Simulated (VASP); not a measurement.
# SiRh12 in VASP: a series of runs

SiRh12 is run at these levels: PBE; tasks: single point.

Program: VASP 6.6.1. These are calculated values, not measurements. Logs are shortened: lines on timing, memory, paths and dates and some standing lists are left out, and cuts for length are marked.

## 1. The cell of the first run

The cell holds a slab with vacuum, 13 atoms: a = 5.417 Å, b = 5.417 Å, c = 19.174 Å, α = 90.00°, β = 90.00°, γ = 90.00°.

## 2. Single point, PBE

Input file INCAR:

```
  ALGO = Normal
  DIPOL = 0.5 0.5 0.319
  EDIFF = 1E-6
  ENCUT = 520
  GGA = PE
  IDIPOL = 3
  ISIF = 2
  ISMEAR = 0
  LASPH = T
  LCHARG = F
  LDIPOL = T
  LREAL = F
  LWAVE = F
  NBANDS = 104
  NELM = 100
  PREC = Accurate
  SIGMA = 0.1
```

Input file KPOINTS:

```
k-points
0
Gamma
  5 5 1
```

Input file POSCAR:

```
SiRh12
1.0
    5.4165863251      0.0000000000      0.0000000000
    0.0000000000      5.4165863251      0.0000000000
    0.0000000000      0.0000000000     19.1737394690
Rh Si
12 1
Direct
    0.2500000000      0.2500000000      0.2086186686
    0.2500000000      0.7500000000      0.2086186686
    0.7500000000      0.2500000000      0.2086186686
    0.7500000000      0.7500000000      0.2086186686
    0.0000000000      0.0000000000      0.3044995961
    0.0000000000      0.5000000000      0.3044995961
    0.5000000000      0.0000000000      0.3044995961
    0.5000000000      0.5000000000      0.3044995961
    0.2500000000      0.2500000000      0.4002213278
    0.2500000000      0.7500000000      0.4002213278
    0.7500000000      0.2500000000      0.4002213278
    0.7500000000      0.7500000000      0.4002213278
    0.3333333333      0.5000000000      0.4915460395
```

Potentials or basis: VASP PAW PBE potentials, release 64 (Rh_pv, Si).

Run with:

```sh
> cat potpaw_PBE.64/Rh_pv/POTCAR potpaw_PBE.64/Si/POTCAR > POTCAR
> mpirun -np 1 vasp_std > vasp.out
```

OUTCAR:

```text
EDIFF = 1E-6
   ENCUT = 520
   GGA = PE
   ISIF = 2
   ISMEAR = 0
   LASPH = T
   LREAL = F
   NELM = 100
   PREC = Accurate

 ion  position               nearest neighbor table
   1  0.250  0.250  0.209-   5 2.65   6 2.65   7 2.65   8 2.65   2 2.71   3 2.71   2 2.71   3 2.71

   2  0.250  0.750  0.209-   5 2.65   6 2.65   7 2.65   8 2.65   1 2.71   4 2.71   1 2.71   4 2.71

   3  0.750  0.250  0.209-   5 2.65   6 2.65   7 2.65   8 2.65   1 2.71   4 2.71   4 2.71   1 2.71
[... 4 lines left out ...]
                             6 2.71   7 2.71   6 2.71   7 2.71
   6  0.000  0.500  0.304-   9 2.65  10 2.65  11 2.65  12 2.65   1 2.65   2 2.65   3 2.65   4 2.65
                             5 2.71   8 2.71   5 2.71   8 2.71
   7  0.500  0.000  0.304-   9 2.65  10 2.65  11 2.65  12 2.65   1 2.65   2 2.65   3 2.65   4 2.65
                             5 2.71   8 2.71   8 2.71   5 2.71
   8  0.500  0.500  0.304-   9 2.65  10 2.65  11 2.65  12 2.65   1 2.65   2 2.65   3 2.65   4 2.65
                             6 2.71   7 2.71   7 2.71   6 2.71
   9  0.250  0.250  0.400-  13 2.26   6 2.65   7 2.65   8 2.65   5 2.65  11 2.71  10 2.71  10 2.71
                            11 2.71
  10  0.250  0.750  0.400-  13 2.26   6 2.65   7 2.65   8 2.65   5 2.65  12 2.71   9 2.71   9 2.71
                            12 2.71
  11  0.750  0.250  0.400-   5 2.65   6 2.65   7 2.65   8 2.65   9 2.71  12 2.71  12 2.71   9 2.71
                            13 3.16
  12  0.750  0.750  0.400-   5 2.65   6 2.65   7 2.65   8 2.65  10 2.71  11 2.71  11 2.71  10 2.71
                            13 3.16
  13  0.333  0.500  0.492-   9 2.26  10 2.26  11 3.16  12 3.16

  LATTYP: Found a simple tetragonal cell.
 ALAT       =     5.4165863251
 C/A-ratio  =     3.5398197902

  Lattice vectors:

 A1 = (   5.4165863251,   0.0000000000,   0.0000000000)
 A2 = (   0.0000000000,   5.4165863251,   0.0000000000)
 A3 = (   0.0000000000,   0.0000000000,  19.1737394690)

Analysis of symmetry for initial positions (statically):
=====================================================================
 Subroutine PRICEL returns:
 Original cell was already a primitive cell.

 Routine SETGRP: Setting up the symmetry group for a
 simple tetragonal supercell.

 Subroutine GETGRP returns: Found  2 space group operations
 (whereof  2 operations were pure point group operations)
 out of a pool of 16 trial point group operations.

The static configuration has the point symmetry C_1h.

Analysis of symmetry for dynamics (positions and initial velocities):
=====================================================================
 Subroutine PRICEL returns:
 Original cell was already a primitive cell.

 Routine SETGRP: Setting up the symmetry group for a
 simple tetragonal supercell.

 Subroutine GETGRP returns: Found  2 space group operations
 (whereof  2 operations were pure point group operations)
 out of a pool of 16 trial point group operations.

The dynamic configuration has the point symmetry C_1h.

 Subroutine INISYM returns: Found  2 space group operations
 (whereof  2 operations are pure point group operations),
 and found     1 'primitive' translations

----------------------------------------------------------------------------------------

                                     Primitive cell

  volume of cell :     562.5462

  direct lattice vectors                    reciprocal lattice vectors
     5.416586325  0.000000000  0.000000000     0.184618123  0.000000000  0.000000000
     0.000000000  5.416586325  0.000000000     0.000000000  0.184618123  0.000000000
     0.000000000  0.000000000 19.173739469     0.000000000  0.000000000  0.052154667

  length of vectors
     5.416586325  5.416586325 19.173739469     0.184618123  0.184618123  0.052154667

  position of ions in fractional coordinates (direct lattice)
     0.250000000  0.250000000  0.208618669
     0.250000000  0.750000000  0.208618669
     0.750000000  0.250000000  0.208618669
     0.750000000  0.750000000  0.208618669
     0.000000000  0.000000000  0.304499596
     0.000000000  0.500000000  0.304499596
     0.500000000  0.000000000  0.304499596
     0.500000000  0.500000000  0.304499596
     0.250000000  0.250000000  0.400221328
     0.250000000  0.750000000  0.400221328
[... 35 lines left out ...]
  Length of vectors
     0.036923625  0.036923625  0.052154667

  Shift w.r.t. Gamma in fractional coordinates (k-lattice)
     0.000000000  0.000000000  0.000000000

 Subroutine IBZKPT returns following result:
 ===========================================

 Found      9 irreducible k-points:

 Following reciprocal coordinates:
            Coordinates               Weight
  0.000000  0.000000  0.000000      1.000000
  0.200000  0.000000  0.000000      2.000000
  0.000000  0.200000  0.000000      2.000000
  0.400000  0.000000  0.000000      2.000000
  0.000000  0.400000  0.000000      2.000000
  0.200000  0.200000  0.000000      4.000000
  0.400000  0.200000  0.000000      4.000000
 -0.200000  0.400000  0.000000      4.000000
  0.400000  0.400000  0.000000      4.000000
   k-points           NKPTS =      9   k-points in BZ     NKDIM =      9   number of bands    NBANDS=    104
   number of dos      NEDOS =    301   number of ions     NIONS =     13
   total plane-waves  NPLWV = 230400
   dimension x,y,z NGX =    40 NGY =   40 NGZ =  144
   dimension x,y,z NGXF=    80 NGYF=   80 NGZF=  288
   ions per type =              12   1
   NGX,Y,Z   is equivalent  to a cutoff of  12.28, 12.28, 12.49 a.u.
   NGXF,Y,Z  is equivalent  to a cutoff of  24.55, 24.55, 24.97 a.u.
 SYSTEM =  unknown system
   PREC   = accura    normal or accurate (medium, high low for compatibility)
   ISTART =      0    job   : 0-new  1-cont  2-samecut
   ICHARG =      2    charge: 1-file 2-atom 10-const
   ISPIN  =      1    spin polarized calculation?
   LNONCOLLINEAR =      F non collinear calculations
   LSORBIT =      F    spin-orbit coupling
   LASPH  =      T    aspherical Exc in radial PAW
   ENCUT  =  520.0 eV  38.22 Ry    6.18 a.u.  10.07 10.07 35.65*2*pi/ulx,y,z
   NELM   =    100;   NELMIN=  2; NELMDL= -5     # of ELM steps
   EDIFF  = 0.1E-05   stopping-criterion for ELM
   LREAL  =      F    real-space projection
   EDIFFG = 0.1E-04   stopping-criterion for IOM
   NSW    =      0    number of steps for IOM
   IBRION =     -1    ionic relax: 0-MD 1-quasi-New 2-CG
   NFREE  =      0    steps in history (QN), initial steepest desc. (CG)
   ISIF   =      2    stress and relaxation
   ISYM   =      2    0-nonsym 1-usesym 2-fastsym
   POTIM  = 0.5000    time-step for ionic-motion
   TEBEG  =    0.0;   TEEND  =   0.0 temperature during run
   PSTRESS=    0.0 pullay stress
   NELECT =     184.0000    total number of electrons
   NUPDOWN=      -1.0000    fix difference up-down
   EMIN   =  10.00;   EMAX   =-10.00  energy-range for DOS
   EFERMI =   0.00;   METHOD = LEGACY
   ISMEAR =     0;   SIGMA  =   0.10  broadening in eV -4-tet -1-fermi 0-gaus
   EFERMI_NEDOS =   21; number of points for ismear=-14 and -15
   IALGO  =     38    algorithm
   IMIX   =      4    mixing-type and parameters
     AMIX     =   0.40;   BMIX     =  1.00
     AMIX_MAG =   1.60;   BMIX_MAG =  1.00
  volume/ion in A,a.u.               =      43.27       292.02
  Fermi-wavevector in a.u.,A,eV,Ry     =   1.127963  2.131540 17.310689  1.272300
  Thomas-Fermi vector in A             =   2.264651
   LORBIT       =      0    0 simple, 1 ext, 2 COOP (PROOUT), +10 PAW based schemes
   GGA     = PE    functional components
   LHFCALC =     F    Hartree Fock is set to
   AEXX    =    0.0000 exact exchange contribution
   IVDW    =     0    specifies the selected vdW correction
   LEPSILON=     F    determine dielectric tensor
   LRPA    =     F    only Hartree local field effects (RPA)
 non-spin polarized calculation
 Gauss-broadening in eV      SIGMA  =   0.10
  energy-cutoff  :      520.00
  volume of cell :      562.55
 maximum number of plane-waves:     15180
   NGX = 21   NGY = 21   NGZ = 71

 dipolmoment           0.000000      0.000000      0.004325 electrons x Angstroem

 number of electron     184.0000092 magnetization

 dipolmoment           0.000000      0.000000     -0.017986 electrons x Angstroem

 Free energy of the ion-electron system (eV)
  ---------------------------------------------------
  ext. energy  EPLUGINS =         0.00000000
  ---------------------------------------------------
  free energy    TOTEN  =       -84.86540252 eV

  energy without entropy =      -84.76952423  energy(sigma->0) =      -84.81746337

 E-fermi :   0.3738     XC(G=0):  -5.5077

 val. band max:        0.3676586861   @ k =   0.0000   0.4000   0.0000
 cond. band min:       0.3924923943   @ k =   0.4000   0.2000   0.0000
 fundamental gap:      0.0248337082
 Fermi energy:         0.3737528764

 k-point     1 :       0.0000    0.0000    0.0000
  band No.  band energies     occupation
      1     -46.6370      2.00000
      2     -46.6213      2.00000
      3     -46.5617      2.00000
      4     -46.5614      2.00000
      5     -46.4722      2.00000
      6     -46.4589      2.00000
[... 952 lines left out ...]
    103       1.5408      0.00000
    104       2.0076      0.00000

------------------------ aborting loop because EDIFF is reached ----------------------------------------

 vacuum level on the upper side and lower side of the slab       (xc-potential included)        -0.181        -0.037

  FORCE on cell =-STRESS in cart. coord.  units (eV):
  Direction    XX          YY          ZZ          XY          YZ          ZX
  --------------------------------------------------------------------------------------
  -------------------------------------------------------------------------------------
  Total       -5.7425329     -4.6764403      2.0039431      0.0000000      0.0000000      1.6264048
  in kB      -16.3552022    -13.3188833      5.7073934      0.0000000      0.0000000      4.6321336
  external PRESSURE =      -7.9888973 kB  Pullay stress =       0.0000000 kB

 VOLUME and BASIS-vectors are now :
 -----------------------------------------------------------------------------
  energy-cutoff  :      520.00
  volume of cell :      562.55
      direct lattice vectors                 reciprocal lattice vectors
     5.416586325  0.000000000  0.000000000     0.184618123  0.000000000  0.000000000
     0.000000000  5.416586325  0.000000000     0.000000000  0.184618123  0.000000000
     0.000000000  0.000000000 19.173739469     0.000000000  0.000000000  0.052154667

 POSITION                                       TOTAL-FORCE (eV/Angst)
 -----------------------------------------------------------------------------------
      1.35415      1.35415      4.00000         0.019634      0.005861      0.008327
      1.35415      4.06244      4.00000         0.019634     -0.005861      0.008327
      4.06244      1.35415      4.00000        -0.014119      0.083842     -0.077987
      4.06244      4.06244      4.00000        -0.014119     -0.083842     -0.077987
      0.00000      0.00000      5.83840        -0.287905      0.000000     -0.422988
      0.00000      2.70829      5.83840        -0.092996      0.000000     -0.122583
      2.70829      0.00000      5.83840         0.067274      0.000000     -0.048691
      2.70829      2.70829      5.83840         0.111773      0.000000     -0.237013
      1.35415      1.35415      7.67374        -0.127138     -0.274639      0.167510
      1.35415      4.06244      7.67374        -0.127138      0.274639      0.167510
      4.06244      1.35415      7.67374        -0.147798      0.102576      0.295107
      4.06244      4.06244      7.67374        -0.147798     -0.102576      0.295107
      1.80553      2.70829      9.42478         0.740694      0.000000      0.045361
 -----------------------------------------------------------------------------------
    total drift:                                0.000172      0.000000     -0.000406

  FREE ENERGIE OF THE ION-ELECTRON SYSTEM (eV)
  ---------------------------------------------------
  free  energy   TOTEN  =       -84.8654025190 eV

  energy  without entropy=      -84.7695242267  energy(sigma->0) =      -84.81746337

 vacuum level on the upper side and lower side of the slab         5.121         5.283
```

Wall time 21 min (1 thread of Intel Xeon Platinum 8259CL at 2.50GHz (Skylake/Cascade Lake), shared host); peak memory 0.71 GiB.

Results:

| Property | Result |
| --- | --- |
| Free energy | -84.8654 eV |
| Largest force | 0.742 eV/Å |
| Band gap on the k mesh | zero (bands 92 and 93 overlap by 0.81 eV) |

Forces in eV/Å, atoms in the order of the input:
```
Rh   0.020  0.006  0.008
Rh   0.020 -0.006  0.008
Rh  -0.014  0.084 -0.078
Rh  -0.014 -0.084 -0.078
Rh  -0.288  0.000 -0.423
Rh  -0.093  0.000 -0.123
Rh   0.067  0.000 -0.049
Rh   0.112  0.000 -0.237
Rh  -0.127 -0.275  0.168
Rh  -0.127  0.275  0.168
Rh  -0.148  0.103  0.295
Rh  -0.148 -0.103  0.295
Si   0.741  0.000  0.045
```

Levels at points of the mesh, in eV from the Fermi level:
```csv
k point,band 90,band 91,band 92,band 93,band 94,band 95
"(0.00, 0.00, 0.00)",0.32,0.34,0.47,0.54,0.59,0.64
```

## 3. Single point, PBE

Input file INCAR:

```
PREC     = Accurate       # precision mode
ENCUT    = 520            # plane-wave cutoff, eV
EDIFF    = 1E-6           # SCF threshold, eV
ISMEAR   = 0              # smearing method
SIGMA    = 0.1            # smearing width, eV
LREAL    = False          # projectors in reciprocal space
LASPH    = True           # aspherical terms in the spheres
NELM     = 100            # most SCF steps
ALGO     = Normal         # electronic algorithm
ISIF     = 2              # what is computed and relaxed
LWAVE    = False          # write WAVECAR
LCHARG   = True           # write CHGCAR
LDIPOL   = True         
IDIPOL   = 3            
DIPOL    = 0.5 0.5 0.320
GGA      = PE             # functional
LELF     = True           # ELF
LVHAR    = True         
LVACPOTAV= True         
NBANDS   = 104            # bands
```

Input file KPOINTS:

```
regular mesh
0
Gamma
  5 5 1
```

Edit POSCAR of step 2 so:

```diff
@@ -20,2 +20,2 @@
     0.7500000000      0.7500000000      0.4002213278
-    0.3333333333      0.5000000000      0.4915460395
+    0.2500000000      0.4166666667      0.5017253740
```

Potentials or basis: VASP PAW PBE potentials, release 64 (Rh_pv, Si).

Run with:

```sh
> cat potpaw_PBE.64/Rh_pv/POTCAR potpaw_PBE.64/Si/POTCAR > POTCAR
> mpirun -np 1 vasp_std > vasp.out
```

Wall time 41 min (1 thread of Intel Xeon Platinum 8259CL at 2.50GHz (Skylake/Cascade Lake), shared host); peak memory 0.7 GiB.

It converged, with:

| Item | Value |
| --- | --- |
| Free energy | -84.3549 eV |
| Largest force | 1.110 eV/Å |
| Band gap on the k mesh | zero (bands 92 and 93 overlap by 0.80 eV) |

Forces on the atoms (eV/Å):
```
Rh   0.000 -0.013  0.034
Rh   0.000 -0.012 -0.015
Rh   0.000  0.058 -0.068
Rh   0.000 -0.097 -0.205
Rh  -0.124 -0.045 -0.090
Rh  -0.029 -0.002 -0.083
Rh   0.124 -0.045 -0.090
Rh   0.029 -0.002 -0.083
Rh   0.000 -0.476 -0.657
Rh   0.000 -0.497  0.871
Rh   0.000  0.042  0.260
Rh   0.000 -0.017  0.069
Si   0.000  1.108  0.055
```

Levels at points of the mesh, in eV from the Fermi level:
```csv
k point,band 90,band 91,band 92,band 93,band 94,band 95
"(0.00, 0.00, 0.00)",0.33,0.36,0.48,0.53,0.55,0.63
```

The gap in the log of VASP goes by the Fermi energy; the results here count the filled bands.